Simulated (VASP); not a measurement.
# Fe (Im-3m) in VASP: further runs

The runs below take Fe through single point, with PBE.

Everything below comes from runs of VASP 6.6.1. Logs are shortened: lines on timing, memory, paths and dates and some standing lists are left out, and cuts for length are marked.

### 1 The cell of the first run

Symmetry: Im-3m, No. 229, cubic system. Conventional cell: a = 2.860 Å, b = 2.860 Å, c = 2.860 Å, α = 90.00°, β = 90.00°, γ = 90.00°. Fe (site symmetry m-3m) has 14 Fe at 2.48 to 2.86 Å within 3.3 Å.

### 2 Single point, PBE

The input, INCAR:

```
PREC = Accurate
ENCUT = 600
EDIFF = 1E-6
ISMEAR = -5
SIGMA = 0.1
LREAL = False
LASPH = True
NELM = 120
ALGO = Normal
ISIF = 2
LWAVE = False
LCHARG = True
GGA = PE
LELF = True
LVHAR = True
NBANDS = 10
GGA_COMPAT = False
```

The input, KPOINTS:

```
regular mesh
0
Gamma
  13 13 13
```

The input, POSCAR:

```
Fe
1.0
   -1.4302400000      1.4302400000      1.4302400000
    1.4302400000     -1.4302400000      1.4302400000
    1.4302400000      1.4302400000     -1.4302400000
Fe
1
Direct
    0.0000000000      0.0000000000      0.0000000000
```

Potentials or basis: VASP PAW PBE potentials, release 64 (Fe).

The run is started by

```console
$ cat potpaw_PBE.64/Fe/POTCAR > POTCAR
$ mpirun -np 1 vasp_std > vasp.out
```

OUTCAR:

```text
PREC = Accurate
   ENCUT = 600
   EDIFF = 1E-6
   ISMEAR = -5
   LREAL = False
   LASPH = True
   NELM = 120
   ISIF = 2
   GGA = PE

 ion  position               nearest neighbor table
   1  0.000  0.000  0.000-

  LATTYP: Found a body centered cubic cell.
 ALAT       =     2.8604800000

  Lattice vectors:

 A1 = (  -1.4302400000,   1.4302400000,   1.4302400000)
 A2 = (   1.4302400000,  -1.4302400000,   1.4302400000)
 A3 = (   1.4302400000,   1.4302400000,  -1.4302400000)

Analysis of symmetry for initial positions (statically):
=====================================================================
 Subroutine PRICEL returns:
 Original cell was already a primitive cell.

 Routine SETGRP: Setting up the symmetry group for a
 body centered cubic supercell.

 Subroutine GETGRP returns: Found 48 space group operations
 (whereof 48 operations were pure point group operations)
 out of a pool of 48 trial point group operations.

The static configuration has the point symmetry O_h .

Analysis of symmetry for dynamics (positions and initial velocities):
=====================================================================
 Subroutine PRICEL returns:
 Original cell was already a primitive cell.

 Routine SETGRP: Setting up the symmetry group for a
 body centered cubic supercell.

 Subroutine GETGRP returns: Found 48 space group operations
 (whereof 48 operations were pure point group operations)
 out of a pool of 48 trial point group operations.

The dynamic configuration has the point symmetry O_h .

 Subroutine INISYM returns: Found 48 space group operations
 (whereof 48 operations are pure point group operations),
 and found     1 'primitive' translations

----------------------------------------------------------------------------------------

                                     Primitive cell

  volume of cell :      11.7027

  direct lattice vectors                    reciprocal lattice vectors
    -1.430240000  1.430240000  1.430240000     0.000000000  0.349591677  0.349591677
     1.430240000 -1.430240000  1.430240000     0.349591677  0.000000000  0.349591677
     1.430240000  1.430240000 -1.430240000     0.349591677  0.349591677  0.000000000

  length of vectors
     2.477248347  2.477248347  2.477248347     0.494397291  0.494397291  0.494397291

  position of ions in fractional coordinates (direct lattice)
     0.000000000  0.000000000  0.000000000

  ion indices of the primitive-cell ions
   primitive index   ion index
                 1           1

----------------------------------------------------------------------------------------

 KPOINTS: regular mesh

Automatic generation of k-mesh.
 Grid dimensions read from file:
 generate k-points for:   13   13   13

 Generating k-lattice:

  Cartesian coordinates                     Fractional coordinates (reciprocal lattice)
     0.000000000  0.026891667  0.026891667     0.076923077  0.000000000  0.000000000
     0.026891667  0.000000000  0.026891667     0.000000000  0.076923077  0.000000000
     0.026891667  0.026891667  0.000000000     0.000000000  0.000000000  0.076923077

  Length of vectors
     0.038030561  0.038030561  0.038030561

  Shift w.r.t. Gamma in fractional coordinates (k-lattice)
     0.000000000  0.000000000  0.000000000

 TETIRR: Found   2490 inequivalent tetrahedra from    13182

 Subroutine IBZKPT returns following result:
 ===========================================

 Found     84 irreducible k-points:

 Following reciprocal coordinates:
            Coordinates               Weight
  0.000000  0.000000  0.000000      1.000000
  0.076923  0.000000  0.000000     12.000000
  0.153846  0.000000  0.000000     12.000000
  0.230769  0.000000  0.000000     12.000000
  0.307692  0.000000  0.000000     12.000000
  0.384615  0.000000  0.000000     12.000000
[... 16 lines left out ...]
  0.153846  0.076923  0.076923     24.000000
  0.230769  0.076923  0.076923     24.000000
 [... further k-points ...]
   k-points           NKPTS =     84   k-points in BZ     NKDIM =     84   number of bands    NBANDS=     10
   number of dos      NEDOS =    301   number of ions     NIONS =      1
   total plane-waves  NPLWV =   8000
   dimension x,y,z NGX =    20 NGY =   20 NGZ =   20
   dimension x,y,z NGXF=    40 NGYF=   40 NGZF=   40
   ions per type =               1
   NGX,Y,Z   is equivalent  to a cutoff of  13.42, 13.42, 13.42 a.u.
   NGXF,Y,Z  is equivalent  to a cutoff of  26.84, 26.84, 26.84 a.u.
 SYSTEM =  unknown system
   PREC   = accura    normal or accurate (medium, high low for compatibility)
   ISTART =      0    job   : 0-new  1-cont  2-samecut
   ICHARG =      2    charge: 1-file 2-atom 10-const
   ISPIN  =      1    spin polarized calculation?
   LNONCOLLINEAR =      F non collinear calculations
   LSORBIT =      F    spin-orbit coupling
   LASPH  =      T    aspherical Exc in radial PAW
   ENCUT  =  600.0 eV  44.10 Ry    6.64 a.u.   4.95  4.95  4.95*2*pi/ulx,y,z
   NELM   =    120;   NELMIN=  2; NELMDL= -5     # of ELM steps
   EDIFF  = 0.1E-05   stopping-criterion for ELM
   LREAL  =      F    real-space projection
   EDIFFG = 0.1E-04   stopping-criterion for IOM
   NSW    =      0    number of steps for IOM
   IBRION =     -1    ionic relax: 0-MD 1-quasi-New 2-CG
   NFREE  =      0    steps in history (QN), initial steepest desc. (CG)
   ISIF   =      2    stress and relaxation
   ISYM   =      2    0-nonsym 1-usesym 2-fastsym
   POTIM  = 0.5000    time-step for ionic-motion
   TEBEG  =    0.0;   TEEND  =   0.0 temperature during run
   PSTRESS=    0.0 pullay stress
   NELECT =       8.0000    total number of electrons
   NUPDOWN=      -1.0000    fix difference up-down
   EMIN   =  10.00;   EMAX   =-10.00  energy-range for DOS
   EFERMI =   0.00;   METHOD = LEGACY
   ISMEAR =    -5;   SIGMA  =   0.10  broadening in eV -4-tet -1-fermi 0-gaus
   EFERMI_NEDOS =   21; number of points for ismear=-14 and -15
   IALGO  =     38    algorithm
   IMIX   =      4    mixing-type and parameters
     AMIX     =   0.40;   BMIX     =  1.00
     AMIX_MAG =   1.60;   BMIX_MAG =  1.00
  volume/ion in A,a.u.               =      11.70        78.97
  Fermi-wavevector in a.u.,A,eV,Ry     =   1.442146  2.725261 28.297196  2.079785
  Thomas-Fermi vector in A             =   2.560699
   LORBIT       =      0    0 simple, 1 ext, 2 COOP (PROOUT), +10 PAW based schemes
   GGA     = PE    functional components
   LHFCALC =     F    Hartree Fock is set to
   AEXX    =    0.0000 exact exchange contribution
   IVDW    =     0    specifies the selected vdW correction
   LEPSILON=     F    determine dielectric tensor
   LRPA    =     F    only Hartree local field effects (RPA)
 non-spin polarized calculation
 Fermi weights with tetrahedron method with Bloechl corrections
  energy-cutoff  :      600.00
  volume of cell :       11.70
 maximum number of plane-waves:       402
   NGX =  9   NGY =  9   NGZ =  9

 number of electron       7.9999999 magnetization

 Free energy of the ion-electron system (eV)
  ---------------------------------------------------
  ext. energy  EPLUGINS =         0.00000000
  ---------------------------------------------------
  free energy    TOTEN  =        -7.66193382 eV

  energy without entropy =       -7.66193382  energy(sigma->0) =       -7.66193382

 E-fermi :   5.5707     XC(G=0): -12.9950

 val. band max:        5.6657043119   @ k =  -0.3846   0.3846   0.3846
 cond. band min:       5.5614752697   @ k =   0.1538   0.0000   0.0000
 fundamental gap:     -0.1042290422
 Fermi energy:         5.5707409794

 k-point     1 :       0.0000    0.0000    0.0000
  band No.  band energies     occupation
      1      -2.6759      2.00000
      2       4.0421      2.00000
      3       4.0421      2.00000
      4       4.0421      2.00000
      5       5.5369      2.00000
      6       5.5369      1.99971
      7      30.1354      0.00000
      8      30.1354      0.00000
      9      30.1354      0.00000
     10      35.1845      0.00000

 k-point     2 :       0.0769    0.0000    0.0000
  band No.  band energies     occupation
      1      -2.4366      2.00000
      2       3.9742      2.00000
      3       4.0335      2.00000
      4       4.1719      2.00000
      5       5.4686      2.00000
      6       5.5425      1.80616
      7      28.6616      0.00000
      8      29.7766      0.00000
      9      29.9793      0.00000
     10      34.4225      0.00000

 k-point     3 :       0.1538    0.0000    0.0000
  band No.  band energies     occupation
      1      -1.7450      2.00000
      2       3.7891      2.00000
      3       3.9776      2.00000
      4       4.5430      2.00000
      5       5.3397      2.00000
      6       5.5615      0.73026
      7      25.6027      0.00000
      8      28.5373      0.00000
      9      29.6354      0.00000
     10      32.3590      0.00000

 k-point     4 :       0.2308    0.0000    0.0000
  band No.  band energies     occupation
      1      -0.7020      2.00000
      2       3.5360      2.00000
      3       3.8690      2.00000
      4       5.0988      2.00000
      5       5.2959      2.19533
      6       5.5976      0.01508
      7      22.1106      0.00000
      8      26.8835      0.00000
      9      29.2843      0.00000
     10      29.9797      0.00000

 k-point     5 :       0.3077    0.0000    0.0000
  band No.  band energies     occupation
      1       0.4184      2.00000
      2       3.2764      2.00000
      3       3.9572      2.00000
      4       5.3679      2.00000
      5       5.6483      0.26312
      6       5.7392      0.00000
      7      18.6622      0.00000
      8      25.3841      0.00000
      9      27.9571      0.00000
     10      29.0094      0.00000

 k-point     6 :       0.3846    0.0000    0.0000
  band No.  band energies     occupation
      1       1.1077      2.00000
      2       3.0679      2.00000
      3       4.7057      2.00000
      4       5.4873      1.97295
      5       5.7007      0.00000
      6       6.3194      0.00000
      7      15.5865      0.00000
      8      24.2877      0.00000
      9      26.4488      0.00000
     10      28.8292      0.00000
[... 183 lines left out ...]
 k-point    21 :       0.3077    0.3077    0.0000
  band No.  band energies     occupation
      1       2.5230      2.00000
      2       3.0151      2.00000
      3       3.3437      2.00000
      4       5.6074      0.63594
      5       5.7960      0.00000
      6      11.1810      0.00000
      7      13.7048      0.00000
      8      15.3716      0.00000
      9      24.4541      0.00000
     10      32.8506      0.00000

 k-point    22 :       0.0769    0.0769    0.0769
  band No.  band energies     occupation
      1      -1.3025      2.00000
      2       3.7164      2.00000
      3       3.7164      2.00000
      4       4.9304      2.00000
      5       5.4547      2.02728
      6       5.4547      2.29535
      7      25.4138      0.00000
      8      25.4138      0.00000
      9      28.9379      0.00000
     10      31.4359      0.00000

 k-point    23 :       0.1538    0.0769    0.0769
  band No.  band energies     occupation
      1      -0.2882      2.00000
      2       3.4436      2.00000
      3       3.5375      2.00000
      4       5.3955      2.00064
      5       5.5574      1.36915
      6       5.5872      0.10709
      7      22.2784      0.00000
      8      24.0049      0.00000
      9      26.4596      0.00000
     10      31.9758      0.00000

 k-point    24 :       0.2308    0.0769    0.0769
  band No.  band energies     occupation
      1       0.8172      2.00000
      2       3.1904      2.00000
      3       3.5086      2.00000
      4       5.4299      2.01021
      5       5.6438     -0.03241
      6       6.3822      0.00000
      7      18.9111      0.00000
      8      22.8211      0.00000
      9      24.7416      0.00000
     10      31.9011      0.00000

 [... further k-points ...]

------------------------ aborting loop because EDIFF is reached ----------------------------------------

  FORCE on cell =-STRESS in cart. coord.  units (eV):
  Direction    XX          YY          ZZ          XY          YZ          ZX
  --------------------------------------------------------------------------------------
  -------------------------------------------------------------------------------------
  Total       -1.6899606     -1.6899606     -1.6899606      0.0000000     -0.0000000      0.0000000
  in kB     -231.3664620   -231.3664620   -231.3664620      0.0000000     -0.0000000      0.0000000
  external PRESSURE =    -231.3664620 kB  Pullay stress =       0.0000000 kB

 VOLUME and BASIS-vectors are now :
 -----------------------------------------------------------------------------
  energy-cutoff  :      600.00
  volume of cell :       11.70
      direct lattice vectors                 reciprocal lattice vectors
    -1.430240000  1.430240000  1.430240000     0.000000000  0.349591677  0.349591677
     1.430240000 -1.430240000  1.430240000     0.349591677  0.000000000  0.349591677
     1.430240000  1.430240000 -1.430240000     0.349591677  0.349591677  0.000000000

 POSITION                                       TOTAL-FORCE (eV/Angst)
 -----------------------------------------------------------------------------------
      0.00000      0.00000      0.00000         0.000000     -0.000000      0.000000
 -----------------------------------------------------------------------------------
    total drift:                                0.000000      0.000000      0.000000

  FREE ENERGIE OF THE ION-ELECTRON SYSTEM (eV)
  ---------------------------------------------------
  free  energy   TOTEN  =        -7.6619338170 eV

  energy  without entropy=       -7.6619338170  energy(sigma->0) =       -7.66193382
```

Wall time 14 s (1 thread of Intel Xeon 8481C, shared host); peak memory 0.14 GiB.

Results:

```
Free energy            : -7.6619 eV
Pressure               : -23.1 GPa
Band gap on the k mesh : zero (bands 4 and 5 overlap by 1.68 eV)
```

Caveat: the cell stands under tension; the run has no spin polarisation; tetrahedron occupations give inexact forces and stress in metals. Spin polarisation is off, so any magnetic state and its effect on volume and gap are missing.

### 3 Single point, PBE

The input, INCAR:

```
SYSTEM = Fe
PREC = Accurate
ENCUT = 600
EDIFF = 1E-6
ISMEAR = -1
SIGMA = 0.05
LREAL = .FALSE.
LASPH = .TRUE.
NELM = 120
ALGO = Normal
ISIF = 2
LWAVE = .FALSE.
LCHARG = .FALSE.
GGA = PE
NBANDS = 10
GGA_COMPAT = .FALSE.
```

The input, KPOINTS:

```
Automatic mesh
0
G
  13 13 13
  0 0 0
```

POSCAR is that of step 2.

Potentials or basis: VASP PAW PBE potentials, release 64 (Fe).

The run is started by

```console
$ cat potpaw_PBE.64/Fe/POTCAR > POTCAR
$ mpirun -np 1 vasp_std > vasp.out
```

It took 6.3 s on 1 thread of Intel Xeon 8481C, shared host; peak memory 0.13 GiB.

It converged, with:

```
Free energy            : -7.6795 eV
Pressure               : -22.8 GPa
Band gap on the k mesh : zero (bands 4 and 5 overlap by 1.68 eV)
```

Levels at points of the mesh, in eV from the Fermi level:
| k point | band 2 | band 3 | band 4 | band 5 | band 6 | band 7 |
| --- | --- | --- | --- | --- | --- | --- |
| (0.00, 0.00, 0.00) | -1.53 | -1.53 | -1.53 | -0.04 | -0.04 | 24.56 |

Caveat: the cell stands under tension; the run has no spin polarisation. Spin polarisation is off, so any magnetic state and its effect on volume and gap are missing.

### 4 Single point, PBE

The input, INCAR:

```
SYSTEM = Fe
  PREC = Accurate
  ENCUT = 600
  EDIFF = 1E-6
  ISMEAR = -1
  SIGMA = 0.1
  LREAL = .False.
  LASPH = .True.
  NELM = 120
  ALGO = Normal
  ISIF = 2
  LWAVE = .False.
  LCHARG = .False.
  GGA = PE
  NBANDS = 10
  GGA_COMPAT = .False.
```

The input, KPOINTS:

```
regular mesh
0
Gamma
  13 13 13
  0 0 0
```

POSCAR is that of step 3.

The run is started by

```console
$ cat potpaw_PBE.64/Fe/POTCAR > POTCAR
$ mpirun -np 1 vasp_std > vasp.out
```

Run time: 5.6 s. Hardware: 1 thread of Intel Xeon 8481C, shared host; peak memory 0.13 GiB.

The run converged. Its results:

- Free energy: -7.7276 eV
- Pressure: -21.9 GPa
- Band gap on the k mesh: zero (bands 4 and 5 overlap by 1.68 eV)

Levels at points of the mesh, in eV from the Fermi level:
```tsv
k point	band 1	band 2	band 3	band 4	band 5	band 6	band 7	band 8
(0.00, 0.00, 0.00)	-8.25	-1.53	-1.53	-1.53	-0.03	-0.03	24.56	24.56
```

Caveat: the cell stands under tension; the run has no spin polarisation. Spin polarisation is off, so any magnetic state and its effect on volume and gap are missing.

### 5 Single point, PBE

The input, INCAR:

```
PREC = Accurate ; ENCUT = 600
EDIFF = 1E-6 ; ISMEAR = -1
SIGMA = 0.1 ; LREAL = F
LASPH = T ; NELM = 120
ALGO = Normal ; ISIF = 2
LWAVE = F ; LCHARG = F
GGA = PE ; NBANDS = 10
GGA_COMPAT = F
```

The input, KPOINTS:

```
Automatic mesh
0
Gamma
  13 13 13
```

POSCAR is that of step 4.

The run is started by

```console
$ cat potpaw_PBE.64/Fe/POTCAR > POTCAR
$ mpirun -np 1 vasp_std > vasp.out
```

It used 13 s of CPU time on 1 thread of Intel(R) Xeon(R) Processor (Emerald Rapids), on a shared host.

It converged, with:

| Property | Result |
| --- | --- |
| Free energy | -7.7276 eV |
| Pressure | -21.9 GPa |
| Band gap on the k mesh | zero (bands 4 and 5 overlap by 1.68 eV) |

Levels at points of the mesh, in eV from the Fermi level:
| k point | band 1 | band 2 | band 3 | band 4 | band 5 | band 6 | band 7 | band 8 |
| --- | --- | --- | --- | --- | --- | --- | --- | --- |
| (0.00, 0.00, 0.00) | -8.25 | -1.53 | -1.53 | -1.53 | -0.03 | -0.03 | 24.56 | 24.56 |

Caveat: the cell stands under tension; the run has no spin polarisation.

### 6 Overview

| smearing | gap on the mesh (eV) | pressure (GPa) |
| --- | --- | --- |
| tetrahedron | none | -23.1 |
| fermi-dirac 0.05 eV | none | -22.8 |
| fermi-dirac 0.1 eV | none | -21.9 |

Alike in all rows: task single point; level PBE; potentials or basis VASP PAW PBE potentials, release 64 (Fe); no spin polarisation; cell as given; k mesh 13 × 13 × 13; cutoff (eV) 600.

Caveats: the cell stands under tension; the run has no spin polarisation; tetrahedron occupations give inexact forces and stress in metals (at least some runs).

Total energies depend on the potentials used, so only differences within one code and one set of settings carry meaning.
